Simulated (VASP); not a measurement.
Here is a VASP 6.6.1 calculation.

Contents of POSCAR:

```
Mn
1.0
    2.9300000000      0.0000000000      0.0000000000
    0.0000000000      2.9300000000      0.0000000000
    0.0000000000      0.0000000000      2.9300000000
Mn
2
Direct
    0.0000000000      0.0000000000      0.0000000000
    0.5000000000      0.5000000000      0.5000000000
```

INCAR.step1

```
PREC = Accurate ; ENCUT = 550
ISMEAR = -1 ; SIGMA = 0.1
LREAL = False ; LASPH = True
NELM = 200 ; ISPIN = 2
MAGMOM = 3.3 -1.3 ; LMAXMIX = 4
NBANDS = 24 ; GGA = PE
ALGO = Normal ; EDIFF = 1E-5
LWAVE = True ; LCHARG = False
GGA_COMPAT = False
```

Contents of INCAR.step2:

```
PREC = Accurate ; ENCUT = 550
EDIFF = 1E-6 ; ISMEAR = -1
SIGMA = 0.1 ; LREAL = False
LASPH = True ; NELM = 200
ALGO = Normal ; ISIF = 2
LWAVE = False ; LCHARG = True
ISPIN = 2 ; MAGMOM = 3.3 -1.3
LORBIT = 11 ; LMAXMIX = 4
METAGGA = R2SCAN ; LMIXTAU = True
LELF = True ; LVHAR = True
NBANDS = 24 ; ISTART = 1
GGA_COMPAT = False
```

Contents of KPOINTS:

```
Automatic mesh
0
Gamma
  6 6 6
```

Potentials or basis: VASP PAW PBE potentials, release 64 (Mn_pv).

The run is started by

```sh
$ cat potpaw_PBE.64/Mn_pv/POTCAR > POTCAR
$ cp INCAR.step1 INCAR
$ mpirun -np 1 vasp_std > vasp.out
$ cp INCAR.step2 INCAR
$ mpirun -np 1 vasp_std > vasp.out
```

What does it give for the site moments?

Mn +3.65, -1.62 μB.

Estimate the band gap on the k mesh.

zero (filled and empty bands touch).

What does it give for the pressure?

2.0 GPa.

Caveat: the PAW data sets were made with another functional, which shifts forces and pressure a little.

Time and hardware: the r2SCAN single point behind this (2 atoms in its input) took 2.4 min (wall time) on one MPI rank of AMD EPYC 7R43 (Zen 3). The host was shared with other jobs, which can slow a run.
